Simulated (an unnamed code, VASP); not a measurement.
# LiFeN: VASP beside the unnamed code

File INCAR:

```
SYSTEM = LiFeN
PREC = Accurate
ENCUT = 520
EDIFF = 1E-7
ISMEAR = -1
SIGMA = 0.05
LREAL = .FALSE.
LASPH = .TRUE.
NELM = 150
ALGO = Normal
ISIF = 2
LWAVE = .FALSE.
LCHARG = .FALSE.
ISPIN = 2
MAGMOM = 4.5 0 0
LORBIT = 11
NUPDOWN = 4.5
LMAXMIX = 4
GGA = PE
NBANDS = 19
```

KPOINTS

```
Automatic mesh
0
G
  8 8 6
  0 0 0
```

POSCAR

```
LiFeN
1.0
    3.1006003459      0.0000000000      0.0000000000
   -1.5503001729      2.6851986665      0.0000000000
    0.0000000000      0.0000000000      4.1453390000
Fe N Li
1 1 1
Direct
    0.3333333333      0.6666666667      0.5000000000
    0.0000000000      0.0000000000      0.5000000000
    0.0000000000      0.0000000000      0.0000000000
```

input.yaml

```yaml
crystal:
  lattice:
    - [3.1006003459, 0.0, 0.0]
    - [-1.5503001729, 2.6851986665, 0.0]
    - [0.0, 0.0, 4.145339]
  atoms:
    - { symbol: Fe, position: [0.3333333333, 0.6666666667, 0.5], spin: 4.5 }
    - { symbol: "N", position: [0.0, 0.0, 0.5] }
    - { symbol: Li, position: [0.0, 0.0, 0.0] }
hamiltonian:
  xc: pbe
  pseudopotentials: { kind: paw }
magnetization:
  spin_polarized: true
  initial_magnetization: 4.5
  spin_locking: { lock_magnetization: hard }
kpoints:
  mp_grid: { grid: [8, 8, 6] }
scf:
  occupations: { method: fermi_dirac, width: 0.05 }
  lower_state_search: "off"
output:
  forces: true
  stress: true
  eigenvalues: true
```

Alike in both runs: task single point; functional PBE; k mesh 8 × 8 × 6; occupations fermi-dirac, width 0.05 eV; collinear spin; fixed moment 4.5 μB.

```csv
,VASP,unnamed code
version,VASP 6.6.1,unnamed code
potentials or method,"VASP PAW PBE potentials, release 64 (Fe, N, Li_sv)",unnamed-code PAW
plane-wave cutoff (eV),520,420
valence electrons in the cell,16,24
```

```tsv
	VASP	unnamed code	unnamed code less VASP
net moment per atom (μB)	1.50	1.50	0.000
size of the moment on the site where the two differ most (μB)	3.51	2.94	-0.566
```

Site moments also hang on the region over which each program counts them. VASP's potentials hold 16 valence electrons a cell and the unnamed code's 24, so a difference there can come from the potentials and not from the codes.

Noted on VASP's run: the cutoff is under 1.25 times that of the potentials, so the pressure is a little rough.

Run times:

- unnamed code: 3.9 s of wall time on 2 threads of an Arm Neoverse V1, started by `dft run input.yaml --threads 2 --pin off --max-ram 5632MiB --backend cpu --events-out ev --progress --plain --runs-dir out`.

Each time is that of a single run on a host shared with other jobs, which can slow it. A time includes anything else that the run computed. The unnamed code was a development build.
